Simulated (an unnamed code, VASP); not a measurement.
## Zn in VASP and in the unnamed code

```
CELL_PARAMETERS angstrom
0.00000 2.77460 2.77460
2.77460 0.00000 2.77460
2.77460 2.77460 0.00000
ATOMIC_POSITIONS crystal
Zn 0.12500 0.12500 0.12500
Zn 0.87500 0.87500 0.87500
```

Alike in both runs: task single point; functional LDA; k mesh 11 × 11 × 11; occupations fermi-dirac, width 0.1 eV; no spin polarisation.

|  | VASP | unnamed code |
| --- | --- | --- |
| version | VASP 6.6.1 | unnamed code |
| potentials or method | VASP PAW LDA potentials, release 64 (Zn), cutoff 520 eV | plane waves (420 eV) with PAW, scalar-relativistic |
| valence electrons in the cell | 24 | 24 |

VASP gave:

| Item | Value |
| --- | --- |
| pressure (GPa) | 0.4 |

**Question.** Which values does the unnamed code return?

**Answer.** Pressure (GPa): 0.0.

LDA's correlation is that of Perdew and Zunger in VASP and of Perdew and Wang (1992) in the unnamed code.

How long it took:

|  | VASP | unnamed code |
| --- | --- | --- |
| wall time | not given | 0.46 s |
| run on | 1 core | 2 threads |
| processor | Intel Xeon Platinum 8259CL (Skylake/Cascade Lake) | AMD EPYC 9R45 (Zen 5) |
| launch command | `mpirun -np 1 vasp_std > vasp.out` | `dft run input.yaml --threads 2 --pin off --max-ram 5120MiB --backend cpu --events-out ev --progress --plain --runs-dir out` |

Each run was timed once on a shared host, so it is rough. A time includes anything else that the run computed. The unnamed code was a development build.
